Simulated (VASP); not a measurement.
Runs of VASP 6.6.1 on MnO2. The structure is that of space group P-3m1 (No. 164), or close to it. The cells are those of the table. 

```tsv
cell	gap on the mesh (eV)	pressure (GPa)	moment (μB)	largest force (eV/Å)
a = 3.036, b = 3.036, c = 4.890 Å, angles 90.0, 90.0, 120.0°, 3 atoms	(b)	-29.8	3.00	2.37
a = 2.967, b = 2.967, c = 4.779 Å, angles 90.0, 90.0, 120.0°, 3 atoms	0.70	(a)	3.00	1.79
a = 2.737, b = 2.737, c = 4.409 Å, angles 90.0, 90.0, 120.0°, 3 atoms	none	24.3	2.96	1.73
a = 2.857, b = 2.857, c = 4.601 Å, angles 90.0, 90.0, 120.0°, 3 atoms	0.31	-7.9	3.00	0.46
a = 2.913, b = 2.913, c = 4.692 Å, angles 90.0, 90.0, 120.0°, 3 atoms	0.52	-17.5	3.00	1.21
a = 2.674, b = 2.674, c = 4.307 Å, angles 90.0, 90.0, 120.0°, 3 atoms	none	37.8	0.00	2.91
```

Alike in all rows: task single point; level LDA; potentials or basis VASP PAW LDA potentials, release 64 (Mn_pv, O); spin collinear, ferromagnetic start; k mesh 11 × 11 × 6; cutoff (eV) 520; smearing fermi-dirac 0.03 eV.

Estimate the missing entries.

(a) -24.1; (b) 0.89.

Caveats: a cell with one magnetic atom can't hold antiferromagnetic order, which such compounds often take (at least some runs); forces of over 1 eV/Å act on the atoms, so gaps and moduli don't describe the material at rest (at least some runs); semilocal functionals often make such compounds metallic where correlation or magnetic order opens a gap, which also shifts bond lengths (at least some runs); the stress differs along the axes, from -34 to -21 GPa (at least some runs); the stress differs along the axes, from -28 to -17 GPa (at least some runs); the stress differs along the axes, from 17 to 28 GPa (at least some runs); the cell stands under tension (at least some runs).

A k mesh can miss the band edges.

A gap of «none» marks levels without a gap at the run's occupations.

Run times: 6 timed runs behind this (LDA single point; inputs of 3 atoms) needed 59 to 79 s of wall time each (median 65 s), on one MPI rank of AMD EPYC 9R45 (Zen 5). Launch command: `mpirun -np 1 vasp_std > vasp.out`. The hosts were shared with other jobs, which can slow a run.
